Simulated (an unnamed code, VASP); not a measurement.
## One calculation of RbMg2, two programs

```
Rb Mg
1.0
     5.92330    0.00000    0.00000
    -2.96165    5.12973    0.00000
     0.00000    0.00000    3.64640
Rb Mg
1 2
Direct
  0.00000 0.00000 0.00000
  0.33333 0.66667 0.50000
  0.66667 0.33333 0.50000
```

Alike in both runs: task relaxation of cell and atoms; functional PBE; k mesh 12 × 12 × 12; occupations gaussian, width 0.1 eV; no spin polarisation.

|  | VASP | unnamed code |
| --- | --- | --- |
| version | VASP 6.6.1 | unnamed code |
| potentials or method | VASP PAW PBE potentials, release 64 (Rb_sv, Mg) | scalar-relativistic, plane waves, PAW |
| plane-wave cutoff (eV) | 600 | 420 |
| valence electrons in the cell | 13 | 29 |

|  | VASP | unnamed code | unnamed code less VASP |
| --- | --- | --- | --- |
| gap on the k mesh at the Fermi level, each at its own relaxed structure (eV) | none | none | - |
| relaxed volume (Å³/atom) | 36.93 | 36.93 | 0.000 |
| relaxed length of the cell vector where the two differ most in proportion (Å) | 5.923 | 5.923 | 0.0000 |

A gap of «none» marks a metal or a gap that the smearing closes. VASP's potentials hold 13 valence electrons a cell and the unnamed code's 29, so a difference there can come from the potentials and not from the codes.

Noted on VASP's run: the relaxation stopped at its first step, so nothing moved.

Run times:

- unnamed code: 40 s of wall time on 1 thread of an Arm Neoverse V1, started by `dft run input.yaml --threads 1 --pin off --max-ram 2560MiB --backend cpu --events-out ev --progress --plain --runs-dir out`.

Each time is that of a single run on a host shared with other jobs, which can slow it. The unnamed code's time covers its whole relaxation, of 2 steps. The unnamed code was a development build.
